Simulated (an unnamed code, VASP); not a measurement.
# Nb2Te: VASP beside the unnamed code

The input POSCAR:

```
Nb2Te
1.0
   -3.4082070000      3.4082070000      2.8677730000
    3.4082070000     -3.4082070000      2.8677730000
    3.4082070000      3.4082070000     -2.8677730000
Nb Te
4 2
Direct
    0.6661000000      0.1661000000      0.8322000000
    0.1661000000      0.3339000000      0.5000000000
    0.3339000000      0.8339000000      0.1678000000
    0.8339000000      0.6661000000      0.5000000000
    0.2500000000      0.2500000000      0.0000000000
    0.7500000000      0.7500000000      0.0000000000
```

File INCAR.step1:

```
ALGO = Normal ; EDIFF = 1E-5
ENCUT = 550 ; GGA = PE
GGA_COMPAT = False ; ISMEAR = -5
LASPH = True ; LCHARG = False
LREAL = False ; LWAVE = True
NBANDS = 41 ; NELM = 120
PREC = Accurate ; SIGMA = 0.1
```

INCAR.step2

```
ALGO = Normal ; EDIFF = 1E-6
ENCUT = 550 ; GGA_COMPAT = False
ISIF = 2 ; ISMEAR = -5
ISTART = 1 ; LASPH = True
LCHARG = False ; LMIXTAU = True
LREAL = False ; LWAVE = False
METAGGA = R2SCAN ; NBANDS = 41
NELM = 120 ; PREC = Accurate
SIGMA = 0.1
```

File KPOINTS:

```
k-points
0
Gamma
  6 6 6
```

Input for the unnamed code:

```yaml
crystal:
  lattice:
    - [-3.408207, 3.408207, 2.867773]
    - [3.408207, -3.408207, 2.867773]
    - [3.408207, 3.408207, -2.867773]
  atoms:
    - { symbol: Nb, position: [0.6661, 0.1661, 0.8322] }
    - { symbol: Nb, position: [0.1661, 0.3339, 0.5] }
    - { symbol: Nb, position: [0.3339, 0.8339, 0.1678] }
    - { symbol: Nb, position: [0.8339, 0.6661, 0.5] }
    - { symbol: Te, position: [0.25, 0.25, 0.0] }
    - { symbol: Te, position: [0.75, 0.75, 0.0] }
  symmetry: { tolerance: 0.0003 }
kpoints:
  mp_grid: { grid: [6, 6, 6], shift: [0, 0, 0] }
  band_path:
    path:
      - [0.0, 0.0, 0.0]
      - [0.0, 0.0, 0.5]
      - [-0.5, 0.5, 0.5]
      - [0.0, 0.0, 0.0]
      - [0.42700178, 0.42700178, -0.42700178]
      - [-0.42700178, 0.57299822, 0.42700178]
      - [-0.5, 0.5, 0.5]
      - [0.0, 0.0, 0.5]
      - [0.25, 0.25, 0.25]
      - [0.0, 0.5, 0.0]
      - [0.0, 0.0, 0.0]
    npoints: 6
magnetization:
  spin_polarized: false
scf:
  occupations: { method: tetrahedron }
  lower_state_search: "off"
  max_iter: 200
hamiltonian:
  pseudopotentials: { kind: paw }
  xc: r2scan
basis:
  ecutwfc: 500
  fft_grid_basis: typed
output:
  forces: true
  stress: true
  eigenvalues: true
  bader: true
  populations: true
  elf: true
  write_potential: true
  volumetric_format: npy
  dos:
    e_range: [-12, 8]
    de: 0.05
    projected: { site_lists: { Nb: [Nb], Te: [Te] } }
checkpoint:
  read: saved_state
```

Alike in both runs: task single point; functional r2SCAN; k mesh 6 × 6 × 6; occupations tetrahedron; no spin polarisation.

|  | VASP | unnamed code |
| --- | --- | --- |
| version | VASP 6.6.1 | unnamed code |
| potentials or method | VASP PAW PBE potentials, release 64 (Nb_sv, Te) | PAW plane waves |
| plane-wave cutoff (eV) | 550 | 500 |
| valence electrons in the cell | 64 | 84 |

```tsv
	VASP	unnamed code	unnamed code less VASP
pressure (GPa)	-12.9	-12.9	+0.04
traceless stress, the component that is largest in VASP (GPa)	12.43	12.46	+0.030
rms of the force components (eV/Å)	0.135	0.138	+0.0034
```

VASP's potentials were made for PBE, not for r2SCAN. Atom by atom the forces differ by 0.003 eV/Å (rms over components). With one functional, cell and mesh, what is left measures potentials, basis and numerics. VASP's potentials hold 64 valence electrons a cell and the unnamed code's 84, so a difference there can come from the potentials and not from the codes. The unnamed code's warnings: band table not solved further, product built on unsolved table, tetrahedron derivatives may miss energy slope.

Neither program's run includes spin-orbit coupling.
